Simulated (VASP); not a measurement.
# Ga27P27H (a cell with a defect) in VASP: single point with PBE

Aim: the single point of Ga27P27H (a cell with a defect) with PBE.

Program: VASP 6.6.1. These are calculated values, not measurements. Logs are shortened: lines on timing, memory, paths and dates and some standing lists are left out, and cuts for length are marked.

## (1) The cell of the first run

The cell holds a defect, 55 atoms: a = 11.562 Å, b = 11.562 Å, c = 11.562 Å, α = 60.00°, β = 60.00°, γ = 60.00°.

## (2) Single point, PBE, collinear spin

Input file INCAR:

```
PREC = Accurate ; ENCUT = 520
EDIFF = 1E-6 ; ISMEAR = 0
SIGMA = 0.05 ; LREAL = Auto
LASPH = T ; NELM = 150
ALGO = Normal ; ISIF = 2
LWAVE = F ; LCHARG = F
ISPIN = 2 ; MAGMOM = 0 0 0 0.11 0 0.2 0 0 0 0 0 0 0 0 0.2 0 0 0 0 0 0 0 0 0 0 0 0 0 0 0 0 0 0.2 0 0 0 0 0 0 0 0 0 0 0 0 0 0 0 0 0 0 0 0 0 0.2
LORBIT = 11 ; GGA = PE
NBANDS = 280 ; NCORE = 4
```

Input file KPOINTS:

```
Automatic mesh
0
Gamma
  1 1 1
```

Input file POSCAR:

```
Ga27P27H
1.0
    0.0000000000      8.1757500000      8.1757500000
    8.1757500000      0.0000000000      8.1757500000
    8.1757500000      8.1757500000      0.0000000000
Ga P H
27 27 1
Direct
   -0.0009046767     -0.0026206016      0.0036783803
    0.0002903669      0.0012482311      0.3314759051
   -0.0004651567     -0.0012248659      0.6679788801
    0.0022667254      0.3340416855     -0.0052838818
    0.0002154126      0.3321287173      0.3315399885
   -0.0046538407      0.3272601252      0.6656527160
   -0.0008737753      0.6649640261      0.0036331054
   -0.0005048418      0.6639962881      0.3376182576
   -0.0044632109      0.6767907126      0.6654454720
    0.3331533641     -0.0026121914      0.0036709765
    0.3324373867     -0.0018747672      0.3365409374
    0.3330073630     -0.0020908153      0.6693938747
    0.3330693613      0.3310232796      0.0037322594
    0.3320767182      0.3314310149      0.3377203944
    0.3450114981      0.3272774166      0.6656537949
    0.3325256191      0.6644683636      0.0037887873
    0.3321922637      0.6639946459      0.3376129892
    0.3330417494      0.6649514862      0.6693811089
    0.6662399331     -0.0018415557      0.0026731123
    0.6662035459     -0.0018732410      0.3365416836
    0.6670230345     -0.0012239348      0.6679780392
    0.6654669612      0.3310229241      0.0037385655
    0.6694122739      0.3321346812      0.3315350783
    0.6669301548      0.3314267763      0.6680192506
    0.6655792026      0.6649669573      0.0036334841
    0.6662106875      0.6643697175      0.3365106961
    0.6659373034      0.6649502900      0.6693806889
    0.0834911612      0.0849391543      0.0813851104
    0.0826345742      0.0825819417      0.4173457678
    0.0827169637      0.0790415706      0.7538799250
    0.0834135615      0.4153028832      0.0814272981
    0.0826737989      0.4145734234      0.4159686295
    0.1021666392      0.4339377840      0.6949770975
    0.0826095864      0.7474691803      0.0875619222
    0.0827772090      0.7519614446      0.4157880803
    0.0827524356      0.7494300104      0.7538265883
    0.4163652835      0.0811871650      0.0864996837
    0.4160878278      0.0812868316      0.4198498913
    0.4176733937      0.0790526704      0.7538720447
    0.4155443642      0.4145489420      0.0876512250
    0.4200869709      0.4145690344      0.4159744896
    0.4175807064      0.4146546322      0.7539279274
    0.4156625677      0.7474807870      0.0875552352
    0.4161031156      0.7480125289      0.4198266523
    0.4159087661      0.7478877377      0.7536096734
    0.7492553423      0.0811872220      0.0865023222
    0.7507408381      0.0825881631      0.4173451612
    0.7497103178      0.0815946881      0.7522973790
    0.7531562749      0.4153061945      0.0814219175
    0.7506759150      0.4145613598      0.4173847177
    0.7471344272      0.4146558165      0.7539365431
    0.7492859711      0.7482750700      0.0864578635
    0.7493554705      0.7480160049      0.4198269098
    0.7472995181      0.7494271620      0.7538294804
    0.1546860733      0.4862597280      0.5376352791
```

Potentials or basis: VASP PAW PBE potentials, release 64 (Ga_d, P, H).

The run is started by

```console
$ cat potpaw_PBE.64/Ga_d/POTCAR potpaw_PBE.64/P/POTCAR potpaw_PBE.64/H/POTCAR > POTCAR
$ mpirun -np 4 vasp_gam > vasp.out
```

OUTCAR:

```text
PREC = Accurate
   ENCUT = 520
   EDIFF = 1E-6
   ISMEAR = 0
   LREAL = Auto
   LASPH = T
   NELM = 150
   ISIF = 2
   ISPIN = 2
   LORBIT = 11
   GGA = PE

 ion  position               nearest neighbor table
   1  0.999  0.997  0.004-  28 2.36  30 2.36  46 2.36  34 2.36
   2  0.000  0.001  0.331-  35 2.35  29 2.36  47 2.36  28 2.36
   3  1.000  0.999  0.668-  36 2.35  30 2.35  48 2.36  29 2.37
   4  0.002  0.334  0.995-  28 2.35  49 2.35  31 2.35  33 2.83
   5  0.000  0.332  0.332-  32 2.35  50 2.36  29 2.36  31 2.36
   6  0.995  0.327  0.666-  51 2.35  30 2.35  33 2.35  32 2.36
[... 24 lines left out ...]
  31  0.083  0.415  0.081-   4 2.35  13 2.36   7 2.36   5 2.36
  32  0.083  0.415  0.416-   5 2.35  14 2.36   8 2.36   6 2.36
  33  0.102  0.434  0.695-  55 1.49   9 2.35   6 2.35  15 2.35   4 2.83
  34  0.083  0.747  0.088-   1 2.36  16 2.36   7 2.36   8 2.36
  35  0.083  0.752  0.416-   2 2.35  17 2.36   8 2.36   9 2.36
  36  0.083  0.749  0.754-   9 2.35   3 2.35   7 2.36  18 2.36
  37  0.416  0.081  0.086-  13 2.36  10 2.36  19 2.36  11 2.36
  38  0.416  0.081  0.420-  12 2.36  20 2.36  11 2.36  14 2.36
  39  0.418  0.079  0.754-  15 2.35  21 2.35  10 2.36  12 2.36
[... 13 lines left out ...]
  53  0.749  0.748  0.420-  27 2.36  26 2.36  20 2.36   8 2.36
  54  0.747  0.749  0.754-   9 2.35  21 2.35  25 2.36  27 2.36
  55  0.155  0.486  0.538-  33 1.49

  LATTYP: Found a face centered cubic cell.
 ALAT       =    16.3515000000

  Lattice vectors:

 A1 = (   0.0000000000,   8.1757500000,   8.1757500000)
 A2 = (   8.1757500000,   0.0000000000,   8.1757500000)
 A3 = (   8.1757500000,   8.1757500000,   0.0000000000)

Analysis of symmetry for initial positions (statically):
=====================================================================
 Subroutine PRICEL returns:
 Original cell was already a primitive cell.

 Routine SETGRP: Setting up the symmetry group for a
 face centered cubic supercell.

 Subroutine GETGRP returns: Found  1 space group operations
 (whereof  1 operations were pure point group operations)
 out of a pool of 48 trial point group operations.

The static configuration has the point symmetry C_1 .

Analysis of symmetry for dynamics (positions and initial velocities):
=====================================================================
 Subroutine PRICEL returns:
 Original cell was already a primitive cell.

 Routine SETGRP: Setting up the symmetry group for a
 face centered cubic supercell.

 Subroutine GETGRP returns: Found  1 space group operations
 (whereof  1 operations were pure point group operations)
 out of a pool of 48 trial point group operations.

The dynamic configuration has the point symmetry C_1 .

Analysis of structural, dynamic, and magnetic symmetry:
[... 237 lines left out ...]
  ---------------------------------------------------
  free energy    TOTEN  =      -234.69627011 eV

  energy without entropy =     -234.69627010  energy(sigma->0) =     -234.69627010

 E-fermi :   5.5254     XC(G=0):  -9.7900

 val. band max:        5.3272960047   @ k =   0.0000   0.0000   0.0000
 cond. band min:       5.7236024918   @ k =   0.0000   0.0000   0.0000
 fundamental gap:      0.3963064872
 Fermi energy:         5.5254471312

 spin component 1

 k-point     1 :       0.0000    0.0000    0.0000
  band No.  band energies     occupation
      1     -10.0052      1.00000
      2     -10.0008      1.00000
      3     -10.0007      1.00000
      4      -9.9996      1.00000
      5      -9.9958      1.00000
      6      -9.9953      1.00000
[... 247 lines left out ...]
    254       6.6089      0.00000
    255       6.6154      0.00000
 Fermi energy:         5.5254471312

 spin component 2

 k-point     1 :       0.0000    0.0000    0.0000
  band No.  band energies     occupation
      1     -10.0050      1.00000
      2     -10.0003      1.00000
      3     -10.0002      1.00000
      4      -9.9991      1.00000
      5      -9.9956      1.00000
      6      -9.9946      1.00000
[... 247 lines left out ...]
    254       6.6147      0.00000
    255       6.6346      0.00000
 [bands above 255 left out]

------------------------ aborting loop because EDIFF is reached ----------------------------------------

  FORCE on cell =-STRESS in cart. coord.  units (eV):
  Direction    XX          YY          ZZ          XY          YZ          ZX
  --------------------------------------------------------------------------------------
  -------------------------------------------------------------------------------------
  Total       30.2347979     30.2406941     30.2425148     -0.6612539      0.6580265      0.6620598
  in kB       44.3205200     44.3291632     44.3318321     -0.9693175      0.9645865      0.9704988
  external PRESSURE =      44.3271718 kB  Pullay stress =       0.0000000 kB

 VOLUME and BASIS-vectors are now :
 -----------------------------------------------------------------------------
  energy-cutoff  :      520.00
  volume of cell :     1092.98
      direct lattice vectors                 reciprocal lattice vectors
     0.000000000  8.175750000  8.175750000    -0.061156469  0.061156469  0.061156469
     8.175750000  0.000000000  8.175750000     0.061156469 -0.061156469  0.061156469
     8.175750000  8.175750000  0.000000000     0.061156469  0.061156469 -0.061156469

 POSITION                                       TOTAL-FORCE (eV/Angst)
 -----------------------------------------------------------------------------------
      8.18440      8.19843     16.32268        -0.000974      0.001765     -0.000240
      2.72027      2.71244      0.01258        -0.000875      0.002747     -0.002826
     13.62696     13.63318     16.33768         0.003432     -0.000074     -0.002253
     10.86359      8.15108      2.74957        -0.006935     -0.010001      0.010272
      5.42599      2.71235      2.71716         0.005079      0.004876      0.004250
      8.11781     13.57991     10.81330         0.001030      0.001240     -0.002515
[... 47 lines left out ...]
     12.29025     12.27286     12.23686        -0.000040     -0.001500      0.000764
      8.37111      5.66025      5.24021        -0.003491     -0.004916      0.004921
 -----------------------------------------------------------------------------------
    total drift:                               -0.005362     -0.015495      0.017163

  FREE ENERGIE OF THE ION-ELECTRON SYSTEM (eV)
  ---------------------------------------------------
  free  energy   TOTEN  =      -234.6962701053 eV

  energy  without entropy=     -234.6962701011  energy(sigma->0) =     -234.69627010

 total charge

# of ion       s       p       d       tot
------------------------------------------
    1        0.826   0.876  10.018  11.719
    2        0.840   0.874  10.017  11.730
    3        0.827   0.874  10.018  11.720
    4        0.892   0.789   9.993  11.673
    5        0.840   0.874  10.017  11.730
    6        0.843   0.875  10.019  11.737
[... 47 lines left out ...]
   54        0.990   1.584   0.000   2.574
   55        0.545   0.025   0.000   0.570
--------------------------------------------------
tot         49.757  66.204 270.450 386.411

 magnetization (x)

# of ion       s       p       d       tot
------------------------------------------
    1       -0.000  -0.001   0.001  -0.001
    2        0.010   0.005   0.003   0.018
    3       -0.000   0.001   0.000   0.001
    4        0.061   0.116   0.000   0.178
    5        0.010   0.005   0.003   0.018
    6        0.003   0.003   0.002   0.009
[... 47 lines left out ...]
   54        0.000   0.001   0.000   0.001
   55        0.033   0.000   0.000   0.033
--------------------------------------------------
tot          0.171   0.295   0.028   0.494
```

It took 9.2 min on 4 MPI ranks of Oxide Virtual Turin-like, shared host; peak memory 0.6 GiB.

Results:

```
Free energy                                           : -234.6963 eV
Pressure                                              : 4.4 GPa
Largest force                                         : 0.016 eV/Å
Net moment                                            : 1.00 μB per cell
Site moments                                          : Ga -0.00, +0.02, +0.00, +0.18, +0.01 (each value once); P +0.02, +0.00, +0.03, +0.01, -0.00 (each value once); H +0.03 μB
Valence electrons inside the program's atomic spheres : Ga 11.72, 11.73, 11.67, 11.74, 11.71 (each value once); P 2.57, 2.56 (each value once); H 0.57
```

Forces on the atoms (eV/Å):
```
Ga  -0.001  0.002  0.000
Ga  -0.001  0.003 -0.003
Ga   0.003  0.000 -0.002
Ga  -0.007 -0.010  0.010
Ga   0.005  0.005  0.004
Ga   0.001  0.001 -0.003
Ga   0.001  0.001  0.001
Ga  -0.002  0.000  0.001
Ga   0.008  0.002 -0.003
Ga  -0.001  0.000 -0.002
Ga  -0.001  0.002  0.001
Ga  -0.003  0.002 -0.002
Ga   0.001  0.000  0.001
Ga  -0.004 -0.002  0.002
Ga   0.002  0.003 -0.002
Ga   0.000  0.000  0.000
Ga  -0.002 -0.001  0.000
Ga   0.002  0.001  0.001
Ga   0.001  0.001 -0.001
Ga  -0.001 -0.001 -0.002
Ga   0.004  0.002  0.000
Ga   0.001 -0.001  0.000
Ga   0.005 -0.004 -0.005
Ga   0.000  0.003 -0.003
Ga   0.001 -0.001 -0.001
Ga   0.001 -0.001  0.001
Ga   0.002 -0.001 -0.001
P    0.000  0.000  0.000
P    0.001 -0.001 -0.001
P    0.002  0.000  0.003
P    0.000  0.001 -0.001
P   -0.004 -0.005 -0.004
P   -0.007 -0.004  0.008
P    0.001 -0.002 -0.002
P    0.002 -0.002  0.001
P    0.000  0.000  0.001
P   -0.001  0.001 -0.002
P    0.000  0.001 -0.001
P    0.002 -0.004  0.000
P   -0.003  0.002 -0.002
P   -0.004  0.002  0.005
P    0.000 -0.003 -0.001
P    0.001  0.002  0.002
P    0.000  0.001 -0.001
P   -0.002  0.001 -0.002
P   -0.001  0.002 -0.001
P    0.001  0.002  0.001
P   -0.001  0.000  0.000
P    0.001  0.001 -0.002
P   -0.002  0.002 -0.002
P   -0.001  0.000  0.003
P    0.001  0.003 -0.002
P    0.000  0.002 -0.002
P    0.000 -0.002  0.001
H   -0.003 -0.005  0.005
```

Caveat: the k points lie up to 0.67 Å⁻¹ apart.
